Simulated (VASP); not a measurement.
# MgTe4 (Pm-3m) in VASP: single point with PBE+D3(BJ)

Aim: the single point of MgTe4 with PBE+D3(BJ).

Program: VASP 6.6.1. These are calculated values, not measurements. Logs are shortened: lines on timing, memory, paths and dates and some standing lists are left out, and cuts for length are marked.

## 1. The cell of the first run

The structure is cubic, space group Pm-3m (No. 221). The conventional cell has a = 5.762 Å, b = 5.762 Å, c = 5.762 Å, α = 90.00°, β = 90.00°, γ = 90.00°. Mg (site symmetry m-3m) has 20 Te at 4.07 to 4.99 Å within 5.3 Å. Within 3.8 Å of Te (site symmetry m-3m) lie 6 Te at 2.88 Å. Within 3.8 Å of Te (site symmetry 4/mmm) lie 2 Te at 2.88 Å.

## 2. Single point, PBE+D3(BJ), collinear spin, zero start

The input, INCAR:

```
  PREC = Accurate
  ENCUT = 600
  EDIFF = 1E-6
  ISMEAR = 0
  SIGMA = 0.1
  LREAL = False
  LASPH = True
  NELM = 200
  ALGO = Normal
  ISIF = 2
  LWAVE = False
  LCHARG = False
  ISPIN = 2
  MAGMOM = 0 0 0 0 0
  LORBIT = 11
  GGA = PE
  IVDW = 12
  NBANDS = 25
  GGA_COMPAT = False
```

The input, KPOINTS:

```
regular mesh
0
Gamma
  8 8 8
```

The input, POSCAR:

```
MgTe4
1.0
    5.7615038231      0.0000000000      0.0000000000
    0.0000000000      5.7615038231      0.0000000000
    0.0000000000      0.0000000000      5.7615038231
Mg Te
1 4
Direct
    0.0000000000      0.0000000000      0.0000000000
    0.5000000000      0.5000000000      0.5000000000
    0.0000000000      0.5000000000      0.5000000000
    0.5000000000      0.0000000000      0.5000000000
    0.5000000000      0.5000000000      0.0000000000
```

Potentials or basis: VASP PAW PBE potentials, release 64 (Mg, Te).

Command:

```sh
$ cat potpaw_PBE.64/Mg/POTCAR potpaw_PBE.64/Te/POTCAR > POTCAR
$ mpirun -np 1 vasp_std > vasp.out
```

OUTCAR:

```text
PREC = Accurate
   ENCUT = 600
   EDIFF = 1E-6
   ISMEAR = 0
   LREAL = False
   LASPH = True
   NELM = 200
   ISIF = 2
   ISPIN = 2
   LORBIT = 11
   GGA = PE
   IVDW = 12
 IVDW          = 12

 ion  position               nearest neighbor table
   1  0.000  0.000  0.000-
   2  0.500  0.500  0.500-   3 2.88   4 2.88   5 2.88   5 2.88   4 2.88   3 2.88
   3  0.000  0.500  0.500-   2 2.88   2 2.88
   4  0.500  0.000  0.500-   2 2.88   2 2.88
   5  0.500  0.500  0.000-   2 2.88   2 2.88

  LATTYP: Found a simple cubic cell.
 ALAT       =     5.7615038231

  Lattice vectors:

 A1 = (   5.7615038231,   0.0000000000,   0.0000000000)
 A2 = (   0.0000000000,   5.7615038231,   0.0000000000)
 A3 = (   0.0000000000,   0.0000000000,   5.7615038231)

Analysis of symmetry for initial positions (statically):
=====================================================================
 Subroutine PRICEL returns:
 Original cell was already a primitive cell.

 Routine SETGRP: Setting up the symmetry group for a
 simple cubic supercell.

 Subroutine GETGRP returns: Found 48 space group operations
 (whereof 48 operations were pure point group operations)
 out of a pool of 48 trial point group operations.

The static configuration has the point symmetry O_h .

Analysis of symmetry for dynamics (positions and initial velocities):
=====================================================================
 Subroutine PRICEL returns:
 Original cell was already a primitive cell.

 Routine SETGRP: Setting up the symmetry group for a
 simple cubic supercell.

 Subroutine GETGRP returns: Found 48 space group operations
 (whereof 48 operations were pure point group operations)
 out of a pool of 48 trial point group operations.

The dynamic configuration has the point symmetry O_h .

Analysis of structural, dynamic, and magnetic symmetry:
=====================================================================
 Subroutine PRICEL returns:
 Original cell was already a primitive cell.

 Routine SETGRP: Setting up the symmetry group for a
 simple cubic supercell.

 Subroutine GETGRP returns: Found 48 space group operations
 (whereof 48 operations were pure point group operations)
 out of a pool of 48 trial point group operations.

The overall configuration has the point symmetry O_h .

 Subroutine INISYM returns: Found 48 space group operations
 (whereof 48 operations are pure point group operations),
 and found     1 'primitive' translations

----------------------------------------------------------------------------------------

                                     Primitive cell

  volume of cell :     191.2527

  direct lattice vectors                    reciprocal lattice vectors
     5.761503823  0.000000000  0.000000000     0.173565796  0.000000000  0.000000000
     0.000000000  5.761503823  0.000000000     0.000000000  0.173565796  0.000000000
     0.000000000  0.000000000  5.761503823     0.000000000  0.000000000  0.173565796

  length of vectors
     5.761503823  5.761503823  5.761503823     0.173565796  0.173565796  0.173565796

  position of ions in fractional coordinates (direct lattice)
     0.000000000  0.000000000  0.000000000
     0.500000000  0.500000000  0.500000000
     0.000000000  0.500000000  0.500000000
     0.500000000  0.000000000  0.500000000
     0.500000000  0.500000000  0.000000000

  ion indices of the primitive-cell ions
   primitive index   ion index
                 1           1
                 2           2
                 3           3
                 4           4
                 5           5

----------------------------------------------------------------------------------------

 KPOINTS: regular mesh

Automatic generation of k-mesh.
 Grid dimensions read from file:
 generate k-points for:    8    8    8

 Generating k-lattice:

  Cartesian coordinates                     Fractional coordinates (reciprocal lattice)
     0.021695725  0.000000000  0.000000000     0.125000000  0.000000000  0.000000000
     0.000000000  0.021695725  0.000000000     0.000000000  0.125000000  0.000000000
     0.000000000  0.000000000  0.021695725     0.000000000  0.000000000  0.125000000

  Length of vectors
     0.021695725  0.021695725  0.021695725

  Shift w.r.t. Gamma in fractional coordinates (k-lattice)
     0.000000000  0.000000000  0.000000000

 Subroutine IBZKPT returns following result:
 ===========================================

 Found     35 irreducible k-points:

 Following reciprocal coordinates:
            Coordinates               Weight
  0.000000  0.000000  0.000000      1.000000
  0.125000  0.000000  0.000000      6.000000
  0.250000  0.000000  0.000000      6.000000
  0.375000  0.000000  0.000000      6.000000
  0.500000  0.000000  0.000000      3.000000
  0.125000  0.125000  0.000000     12.000000
[... 16 lines left out ...]
  0.375000  0.375000  0.125000     24.000000
  0.500000  0.375000  0.125000     24.000000
 [... further k-points ...]
   k-points           NKPTS =     35   k-points in BZ     NKDIM =     35   number of bands    NBANDS=     25
   number of dos      NEDOS =    301   number of ions     NIONS =      5
   total plane-waves  NPLWV = 110592
   dimension x,y,z NGX =    48 NGY =   48 NGZ =   48
   dimension x,y,z NGXF=    96 NGYF=   96 NGZF=   96
   ions per type =               1   4
   NGX,Y,Z   is equivalent  to a cutoff of  13.85, 13.85, 13.85 a.u.
   NGXF,Y,Z  is equivalent  to a cutoff of  27.70, 27.70, 27.70 a.u.
 SYSTEM =  unknown system
   PREC   = accura    normal or accurate (medium, high low for compatibility)
   ISTART =      0    job   : 0-new  1-cont  2-samecut
   ICHARG =      2    charge: 1-file 2-atom 10-const
   ISPIN  =      2    spin polarized calculation?
   LNONCOLLINEAR =      F non collinear calculations
   LSORBIT =      F    spin-orbit coupling
   LASPH  =      T    aspherical Exc in radial PAW
   ENCUT  =  600.0 eV  44.10 Ry    6.64 a.u.  11.51 11.51 11.51*2*pi/ulx,y,z
   NELM   =    200;   NELMIN=  2; NELMDL= -5     # of ELM steps
   EDIFF  = 0.1E-05   stopping-criterion for ELM
   LREAL  =      F    real-space projection
   EDIFFG = 0.1E-04   stopping-criterion for IOM
   NSW    =      0    number of steps for IOM
   IBRION =     -1    ionic relax: 0-MD 1-quasi-New 2-CG
   NFREE  =      0    steps in history (QN), initial steepest desc. (CG)
   ISIF   =      2    stress and relaxation
   ISYM   =      2    0-nonsym 1-usesym 2-fastsym
   POTIM  = 0.5000    time-step for ionic-motion
   TEBEG  =    0.0;   TEEND  =   0.0 temperature during run
   PSTRESS=    0.0 pullay stress
   NELECT =      26.0000    total number of electrons
   NUPDOWN=      -1.0000    fix difference up-down
   EMIN   =  10.00;   EMAX   =-10.00  energy-range for DOS
   EFERMI =   0.00;   METHOD = LEGACY
   ISMEAR =     0;   SIGMA  =   0.10  broadening in eV -4-tet -1-fermi 0-gaus
   EFERMI_NEDOS =   21; number of points for ismear=-14 and -15
   IALGO  =     38    algorithm
   IMIX   =      4    mixing-type and parameters
     AMIX     =   0.40;   BMIX     =  1.00
     AMIX_MAG =   1.60;   BMIX_MAG =  1.00
  volume/ion in A,a.u.               =      38.25       258.13
  Fermi-wavevector in a.u.,A,eV,Ry     =   0.841776  1.590727  9.640919  0.708588
  Thomas-Fermi vector in A             =   1.956376
   LORBIT       =     11    0 simple, 1 ext, 2 COOP (PROOUT), +10 PAW based schemes
   GGA     = PE    functional components
   LHFCALC =     F    Hartree Fock is set to
   AEXX    =    0.0000 exact exchange contribution
   IVDW    =    12    specifies the selected vdW correction
   LEPSILON=     F    determine dielectric tensor
   LRPA    =     F    only Hartree local field effects (RPA)
 spin polarized calculation
 Gauss-broadening in eV      SIGMA  =   0.10
  energy-cutoff  :      600.00
  volume of cell :      191.25
 maximum number of plane-waves:      6432
 NGX is ok and might be reduce to    48

 number of electron      26.0000003 magnetization      -0.0000011

 number of electron      26.0000003 magnetization       0.0000029

 Free energy of the ion-electron system (eV)
  ---------------------------------------------------
  ext. energy  EPLUGINS =         0.00000000
  ---------------------------------------------------
  free energy    TOTEN  =       -12.07550841 eV

  energy without entropy =      -12.06108798  energy(sigma->0) =      -12.06829820

 E-fermi :   3.4699     XC(G=0):  -8.1835

 val. band max:        3.4669284909   @ k =   0.3750   0.3750   0.2500
 cond. band min:       3.4740436594   @ k =   0.5000   0.2500   0.2500
 fundamental gap:      0.0071151685
 Fermi energy:         3.4699439037

 spin component 1

 k-point     1 :       0.0000    0.0000    0.0000
  band No.  band energies     occupation
      1     -10.1012      1.00000
      2      -6.5327      1.00000
      3      -6.5327      1.00000
      4      -4.7388      1.00000
      5      -2.2270      1.00000
      6      -2.2270      1.00000
[... 661 lines left out ...]
     24      10.5308      0.00000
     25      10.9150      0.00000

 [... further k-points ...]

 spin component 2

 k-point     1 :       0.0000    0.0000    0.0000
  band No.  band energies     occupation
      1     -10.1012      1.00000
      2      -6.5327      1.00000
      3      -6.5327      1.00000
      4      -4.7388      1.00000
      5      -2.2270      1.00000
      6      -2.2270      1.00000
[... 661 lines left out ...]
     24      10.5308      0.00000
     25      10.9150      0.00000

 [... further k-points ...]

------------------------ aborting loop because EDIFF is reached ----------------------------------------

 Edisp (eV)   -1.92304

 E8    (eV) :    -0.8754

  FORCE on cell =-STRESS in cart. coord.  units (eV):
  Direction    XX          YY          ZZ          XY          YZ          ZX
  --------------------------------------------------------------------------------------
  -------------------------------------------------------------------------------------
  Total      -1.43091    -1.43091    -1.43091    -0.00000    -0.00000    -0.00000
  in kB     -11.98714   -11.98714   -11.98714    -0.00000    -0.00000    -0.00000
  external pressure =      -11.99 kB  Pullay stress =        0.00 kB

 VOLUME and BASIS-vectors are now :
 -----------------------------------------------------------------------------
  energy-cutoff  :      600.00
  volume of cell :      191.25
      direct lattice vectors                 reciprocal lattice vectors
     5.761503823  0.000000000  0.000000000     0.173565796  0.000000000  0.000000000
     0.000000000  5.761503823  0.000000000     0.000000000  0.173565796  0.000000000
     0.000000000  0.000000000  5.761503823     0.000000000  0.000000000  0.173565796

 POSITION                                       TOTAL-FORCE (eV/Angst)
 -----------------------------------------------------------------------------------
      0.00000      0.00000      0.00000         0.000000      0.000000      0.000000
      2.88075      2.88075      2.88075         0.000000      0.000000      0.000000
      0.00000      2.88075      2.88075         0.000000      0.000000      0.000000
      2.88075      0.00000      2.88075         0.000000      0.000000      0.000000
      2.88075      2.88075      0.00000         0.000000      0.000000      0.000000
 -----------------------------------------------------------------------------------
    total drift:                               -0.000000     -0.000000     -0.000000

  FREE ENERGIE OF THE ION-ELECTRON SYSTEM (eV)
  ---------------------------------------------------
  free  energy   TOTEN  =       -13.9985490303 eV

  energy  without entropy=      -13.9841285911  energy(sigma->0) =      -13.99133881

 total charge

# of ion       s       p       d       tot
------------------------------------------
    1        0.187   0.026   0.003   0.215
    2        1.427   1.792   0.106   3.325
    3        1.411   1.876   0.029   3.316
    4        1.411   1.876   0.029   3.316
    5        1.411   1.876   0.029   3.316
--------------------------------------------------
tot          5.848   7.444   0.197  13.489

 magnetization (x)

# of ion       s       p       d       tot
------------------------------------------
    1       -0.000  -0.000  -0.000  -0.000
    2        0.000  -0.000  -0.000   0.000
    3        0.000   0.000  -0.000   0.000
    4        0.000   0.000  -0.000   0.000
    5        0.000   0.000  -0.000   0.000
--------------------------------------------------
tot          0.000   0.000  -0.000   0.000
```

It took 6.9 min on 1 thread of Oxide Virtual Turin-like, shared host; peak memory 0.57 GiB.

Results:

```
Free energy                                           : -13.9985 eV
Pressure                                              : -1.2 GPa
Band gap on the k mesh                                : zero (filled and empty bands overlap)
Net moment                                            : 0.00 μB per cell
Valence electrons inside the program's atomic spheres : Mg 0.21; Te 3.33, 3.32 (each value once)
Dispersion energy per atom                            : -0.385 eV
```

Levels at points of the mesh, in eV from the Fermi level:
Spin up:
```tsv
k point	band 9	band 10	band 11	band 12	band 13	band 14	band 15	band 16	band 17	band 18
(0.00, 0.00, 0.00)	-0.89	-0.89	-0.77	-0.67	-0.67	-0.67	3.89	3.89	3.89	4.45
(0.50, 0.00, 0.00)	-1.50	-1.15	-1.06	-0.70	-0.70	-0.70	1.67	2.65	3.89	3.89
(0.50, 0.50, 0.00)	-1.38	-1.38	-1.20	-0.58	-0.58	-0.11	0.44	0.47	2.79	4.17
(0.50, 0.50, 0.50)	-1.22	-1.22	-1.18	-1.18	-0.93	0.50	0.50	0.50	0.50	4.77
```
Spin down:
```csv
k point,band 10,band 11,band 12,band 13,band 14,band 15,band 16,band 17
"(0.00, 0.00, 0.00)",-0.89,-0.77,-0.67,-0.67,-0.67,3.89,3.89,3.89
"(0.50, 0.00, 0.00)",-1.15,-1.06,-0.70,-0.70,-0.70,1.67,2.65,3.89
"(0.50, 0.50, 0.00)",-1.38,-1.20,-0.58,-0.58,-0.11,0.44,0.47,2.79
"(0.50, 0.50, 0.50)",-1.22,-1.18,-1.18,-0.93,0.50,0.50,0.50,0.50
```

Caveat: three body term missing; spin-orbit coupling is left out, which moves the levels of the heavy elements.
